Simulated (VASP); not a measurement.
# LiH (Pm-3m) in VASP: single point with LDA

Aim: the single point of LiH with LDA.

Program: VASP 6.6.1. These are calculated values, not measurements. Logs are shortened: lines on timing, memory, paths and dates and some standing lists are left out, and cuts for length are marked.

## Step 1: The cell of the first run

It takes space group Pm-3m (No. 221, cubic). The conventional cell has a = 2.502 Å, b = 2.502 Å, c = 2.502 Å, α = 90.00°, β = 90.00°, γ = 90.00°. Li (site symmetry m-3m) has 8 H at 2.17 Å and 6 Li at 2.50 Å within 2.9 Å. Within 2.9 Å of H (site symmetry m-3m) lie 8 Li at 2.17 Å and 6 H at 2.50 Å.

## Step 2: Single point, LDA

Input file INCAR:

```
ALGO = Normal
EDIFF = 1E-6
ENCUT = 750
GGA_COMPAT = F
ISIF = 2
ISMEAR = 0
LASPH = T
LCHARG = F
LREAL = F
LWAVE = F
NBANDS = 9
NELM = 120
PREC = Accurate
SIGMA = 0.01
```

Input file KPOINTS:

```
k-points
0
Gamma
  6 6 6
```

Input file POSCAR:

```
LiH
1.0
    2.5016587118      0.0000000000      0.0000000000
    0.0000000000      2.5016587118      0.0000000000
    0.0000000000      0.0000000000      2.5016587118
Li H
1 1
Direct
    0.0000000000      0.0000000000      0.0000000000
    0.5000000000      0.5000000000      0.5000000000
```

Potentials or basis: VASP PAW LDA potentials, release 64 (Li_sv, H).

Started as:

```
$ cat potpaw_LDA.64/Li_sv/POTCAR potpaw_LDA.64/H/POTCAR > POTCAR
$ mpirun -np 1 vasp_std > vasp.out
```

OUTCAR:

```text
EDIFF = 1E-6
   ENCUT = 750
   ISIF = 2
   ISMEAR = 0
   LASPH = T
   LREAL = F
   NELM = 120
   PREC = Accurate

 ion  position               nearest neighbor table
   1  0.000  0.000  0.000-
   2  0.500  0.500  0.500-

  LATTYP: Found a simple cubic cell.
 ALAT       =     2.5016587118

  Lattice vectors:

 A1 = (   2.5016587118,   0.0000000000,   0.0000000000)
 A2 = (   0.0000000000,   2.5016587118,   0.0000000000)
 A3 = (   0.0000000000,   0.0000000000,   2.5016587118)

Analysis of symmetry for initial positions (statically):
=====================================================================
 Subroutine PRICEL returns:
 Original cell was already a primitive cell.

 Routine SETGRP: Setting up the symmetry group for a
 simple cubic supercell.

 Subroutine GETGRP returns: Found 48 space group operations
 (whereof 48 operations were pure point group operations)
 out of a pool of 48 trial point group operations.

The static configuration has the point symmetry O_h .

Analysis of symmetry for dynamics (positions and initial velocities):
=====================================================================
 Subroutine PRICEL returns:
 Original cell was already a primitive cell.

 Routine SETGRP: Setting up the symmetry group for a
 simple cubic supercell.

 Subroutine GETGRP returns: Found 48 space group operations
 (whereof 48 operations were pure point group operations)
 out of a pool of 48 trial point group operations.

The dynamic configuration has the point symmetry O_h .

 Subroutine INISYM returns: Found 48 space group operations
 (whereof 48 operations are pure point group operations),
 and found     1 'primitive' translations

----------------------------------------------------------------------------------------

                                     Primitive cell

  volume of cell :      15.6561

  direct lattice vectors                    reciprocal lattice vectors
     2.501658712  0.000000000  0.000000000     0.399734782  0.000000000  0.000000000
     0.000000000  2.501658712  0.000000000     0.000000000  0.399734782  0.000000000
     0.000000000  0.000000000  2.501658712     0.000000000  0.000000000  0.399734782

  length of vectors
     2.501658712  2.501658712  2.501658712     0.399734782  0.399734782  0.399734782

  position of ions in fractional coordinates (direct lattice)
     0.000000000  0.000000000  0.000000000
     0.500000000  0.500000000  0.500000000

  ion indices of the primitive-cell ions
   primitive index   ion index
                 1           1
                 2           2

----------------------------------------------------------------------------------------

 KPOINTS: k-points

Automatic generation of k-mesh.
 Grid dimensions read from file:
 generate k-points for:    6    6    6

 Generating k-lattice:

  Cartesian coordinates                     Fractional coordinates (reciprocal lattice)
     0.066622464  0.000000000  0.000000000     0.166666667  0.000000000  0.000000000
     0.000000000  0.066622464  0.000000000     0.000000000  0.166666667  0.000000000
     0.000000000  0.000000000  0.066622464     0.000000000  0.000000000  0.166666667

  Length of vectors
     0.066622464  0.066622464  0.066622464

  Shift w.r.t. Gamma in fractional coordinates (k-lattice)
     0.000000000  0.000000000  0.000000000

 Subroutine IBZKPT returns following result:
 ===========================================

 Found     20 irreducible k-points:

 Following reciprocal coordinates:
            Coordinates               Weight
  0.000000  0.000000  0.000000      1.000000
  0.166667  0.000000  0.000000      6.000000
  0.333333  0.000000  0.000000      6.000000
  0.500000  0.000000  0.000000      3.000000
  0.166667  0.166667  0.000000     12.000000
  0.333333  0.166667  0.000000     24.000000
[... 12 lines left out ...]
  0.500000  0.500000  0.333333      6.000000
  0.500000  0.500000  0.500000      1.000000
   k-points           NKPTS =     20   k-points in BZ     NKDIM =     20   number of bands    NBANDS=      9
   number of dos      NEDOS =    301   number of ions     NIONS =      2
   total plane-waves  NPLWV =  13824
   dimension x,y,z NGX =    24 NGY =   24 NGZ =   24
   dimension x,y,z NGXF=    48 NGYF=   48 NGZF=   48
   ions per type =               1   1
   NGX,Y,Z   is equivalent  to a cutoff of  15.95, 15.95, 15.95 a.u.
   NGXF,Y,Z  is equivalent  to a cutoff of  31.90, 31.90, 31.90 a.u.
 SYSTEM =  unknown system
   PREC   = accura    normal or accurate (medium, high low for compatibility)
   ISTART =      0    job   : 0-new  1-cont  2-samecut
   ICHARG =      2    charge: 1-file 2-atom 10-const
   ISPIN  =      1    spin polarized calculation?
   LNONCOLLINEAR =      F non collinear calculations
   LSORBIT =      F    spin-orbit coupling
   LASPH  =      T    aspherical Exc in radial PAW
   ENCUT  =  750.0 eV  55.12 Ry    7.42 a.u.   5.59  5.59  5.59*2*pi/ulx,y,z
   NELM   =    120;   NELMIN=  2; NELMDL= -5     # of ELM steps
   EDIFF  = 0.1E-05   stopping-criterion for ELM
   LREAL  =      F    real-space projection
   EDIFFG = 0.1E-04   stopping-criterion for IOM
   NSW    =      0    number of steps for IOM
   IBRION =     -1    ionic relax: 0-MD 1-quasi-New 2-CG
   NFREE  =      0    steps in history (QN), initial steepest desc. (CG)
   ISIF   =      2    stress and relaxation
   ISYM   =      2    0-nonsym 1-usesym 2-fastsym
   POTIM  = 0.5000    time-step for ionic-motion
   TEBEG  =    0.0;   TEEND  =   0.0 temperature during run
   PSTRESS=    0.0 pullay stress
   NELECT =       4.0000    total number of electrons
   NUPDOWN=      -1.0000    fix difference up-down
   EMIN   =  10.00;   EMAX   =-10.00  energy-range for DOS
   EFERMI =   0.00;   METHOD = LEGACY
   ISMEAR =     0;   SIGMA  =   0.01  broadening in eV -4-tet -1-fermi 0-gaus
   EFERMI_NEDOS =   21; number of points for ismear=-14 and -15
   IALGO  =     38    algorithm
   IMIX   =      4    mixing-type and parameters
     AMIX     =   0.40;   BMIX     =  1.00
     AMIX_MAG =   1.60;   BMIX_MAG =  1.00
  volume/ion in A,a.u.               =       7.83        52.83
  Fermi-wavevector in a.u.,A,eV,Ry     =   1.038804  1.963054 14.682222  1.079113
  Thomas-Fermi vector in A             =   2.173305
   LORBIT       =      0    0 simple, 1 ext, 2 COOP (PROOUT), +10 PAW based schemes
   GGA     = CA    functional components
   LHFCALC =     F    Hartree Fock is set to
   AEXX    =    0.0000 exact exchange contribution
   IVDW    =     0    specifies the selected vdW correction
   LEPSILON=     F    determine dielectric tensor
   LRPA    =     F    only Hartree local field effects (RPA)
 non-spin polarized calculation
 Gauss-broadening in eV      SIGMA  =   0.01
  energy-cutoff  :      750.00
  volume of cell :       15.66
 maximum number of plane-waves:       740
 NGX is ok and might be reduce to    24

 number of electron       4.0000000 magnetization

 Free energy of the ion-electron system (eV)
  ---------------------------------------------------
  ext. energy  EPLUGINS =         0.00000000
  ---------------------------------------------------
  free energy    TOTEN  =        -6.01321756 eV

  energy without entropy =       -6.01321756  energy(sigma->0) =       -6.01321756

 E-fermi :   3.8495     XC(G=0):  -8.9308

 val. band max:        3.7721412059   @ k =   0.5000   0.5000   0.5000
 cond. band min:       4.1189913815   @ k =   0.5000   0.0000   0.0000
 fundamental gap:      0.3468501756
 Fermi energy:         3.8495380556

 k-point     1 :       0.0000    0.0000    0.0000
  band No.  band energies     occupation
      1     -43.6086      2.00000
      2      -5.2915      2.00000
      3      15.2187      0.00000
      4      15.2187      0.00000
      5      15.2187      0.00000
      6      16.2174      0.00000
      7      18.4492      0.00000
      8      18.4492      0.00000
      9      35.1233      0.00000

 k-point     2 :       0.1667    0.0000    0.0000
  band No.  band energies     occupation
      1     -43.5936      2.00000
      2      -4.8814      2.00000
      3      10.3950      0.00000
      4      15.8379      0.00000
      5      15.8379      0.00000
      6      16.0592      0.00000
      7      19.1112      0.00000
      8      24.3458      0.00000
      9      31.4980      0.00000

 k-point     3 :       0.3333    0.0000    0.0000
  band No.  band energies     occupation
      1     -43.5637      2.00000
      2      -3.8246      2.00000
      3       5.9994      0.00000
      4      15.3151      0.00000
      5      17.6145      0.00000
      6      17.6145      0.00000
      7      21.0848      0.00000
      8      26.2671      0.00000
      9      26.2671      0.00000

 k-point     4 :       0.5000    0.0000    0.0000
  band No.  band energies     occupation
      1     -43.5487      2.00000
      2      -3.0624      2.00000
      3       4.1190      0.00000
      4      14.9494      0.00000
      5      19.4208      0.00000
      6      19.4208      0.00000
      7      23.2316      0.00000
      8      23.2316      0.00000
      9      23.7724      0.00000

 k-point     5 :       0.1667    0.1667    0.0000
  band No.  band energies     occupation
      1     -43.5791      2.00000
      2      -4.4439      2.00000
      3      10.0545      0.00000
      4      11.6224      0.00000
      5      16.4532      0.00000
      6      16.5192      0.00000
      7      23.2220      0.00000
      8      26.1340      0.00000
      9      28.2939      0.00000

 k-point     6 :       0.3333    0.1667    0.0000
  band No.  band energies     occupation
      1     -43.5501      2.00000
      2      -3.3033      2.00000
      3       6.2032      0.00000
      4      11.9183      0.00000
      5      16.2441      0.00000
      6      18.2118      0.00000
      7      23.1580      0.00000
      8      26.5634      0.00000
      9      26.8023      0.00000
[... 121 lines left out ...]
 k-point    17 :       0.3333    0.3333    0.3333
  band No.  band energies     occupation
      1     -43.4843      2.00000
      2       0.1484      2.00000
      3       8.4481      0.00000
      4       8.6960      0.00000
      5       8.6960      0.00000
      6      17.0486      0.00000
      7      17.0486      0.00000
      8      21.2762      0.00000
      9      24.8909      0.00000

 k-point    18 :       0.5000    0.3333    0.3333
  band No.  band energies     occupation
      1     -43.4715      2.00000
      2       1.4313      2.00000
      3       6.4291      0.00000
      4       8.5723      0.00000
      5      10.9294      0.00000
      6      13.5049      0.00000
      7      17.6835      0.00000
      8      19.3914      0.00000
      9      24.1663      0.00000

 k-point    19 :       0.5000    0.5000    0.3333
  band No.  band energies     occupation
      1     -43.4590      2.00000
      2       2.8204      2.00000
      3       7.3875      0.00000
      4       7.3875      0.00000
      5      10.2166      0.00000
      6      14.3876      0.00000
      7      15.7384      0.00000
      8      15.7384      0.00000
      9      24.3032      0.00000

 k-point    20 :       0.5000    0.5000    0.5000
  band No.  band energies     occupation
      1     -43.4468      2.00000
      2       3.7721      2.00000
      3       9.6362      0.00000
      4       9.6362      0.00000
      5       9.6362      0.00000
      6      12.1753      0.00000
      7      12.1753      0.00000
      8      12.1753      0.00000
      9      24.6893      0.00000

------------------------ aborting loop because EDIFF is reached ----------------------------------------

  FORCE on cell =-STRESS in cart. coord.  units (eV):
  Direction    XX          YY          ZZ          XY          YZ          ZX
  --------------------------------------------------------------------------------------
  -------------------------------------------------------------------------------------
  Total       -0.2215763     -0.2215763     -0.2215763      0.0000000     -0.0000000      0.0000000
  in kB      -22.6751223    -22.6751223    -22.6751223      0.0000000     -0.0000000      0.0000000
  external PRESSURE =     -22.6751223 kB  Pullay stress =       0.0000000 kB

 VOLUME and BASIS-vectors are now :
 -----------------------------------------------------------------------------
  energy-cutoff  :      750.00
  volume of cell :       15.66
      direct lattice vectors                 reciprocal lattice vectors
     2.501658712  0.000000000  0.000000000     0.399734782  0.000000000  0.000000000
     0.000000000  2.501658712  0.000000000     0.000000000  0.399734782  0.000000000
     0.000000000  0.000000000  2.501658712     0.000000000  0.000000000  0.399734782

 POSITION                                       TOTAL-FORCE (eV/Angst)
 -----------------------------------------------------------------------------------
      0.00000      0.00000      0.00000         0.000000      0.000000      0.000000
      1.25083      1.25083      1.25083         0.000000      0.000000      0.000000
 -----------------------------------------------------------------------------------
    total drift:                                0.000000      0.000000     -0.000000

  FREE ENERGIE OF THE ION-ELECTRON SYSTEM (eV)
  ---------------------------------------------------
  free  energy   TOTEN  =        -6.0132175572 eV

  energy  without entropy=       -6.0132175572  energy(sigma->0) =       -6.01321756
```

Run time: 2.8 s. Hardware: 1 thread of AMD EPYC 7R13 (Zen 3), shared host; peak memory 0.09 GiB.

What came out:

```yaml
Free_energy: -6.0132 eV
Pressure: -2.3 GPa
Band_gap_on_the_k_mesh: 0.35 eV (least direct gap 3.83 eV)
```

Levels at points of the mesh, in eV from the valence-band top:
```tsv
k point	band 1	band 2	band 3	band 4	band 5
(0.00, 0.00, 0.00)	-47.38	-9.06	11.45	11.45	11.45
(0.50, 0.00, 0.00)	-47.32	-6.83	0.35	11.18	15.65
(0.50, 0.50, 0.00)	-47.27	-2.77	1.06	1.06	8.67
(0.50, 0.50, 0.50)	-47.22	0.00	5.86	5.86	5.86
```

Caveat: the structure was generated, so it needn't be the stable form of LiH. A k mesh can miss the band edges.
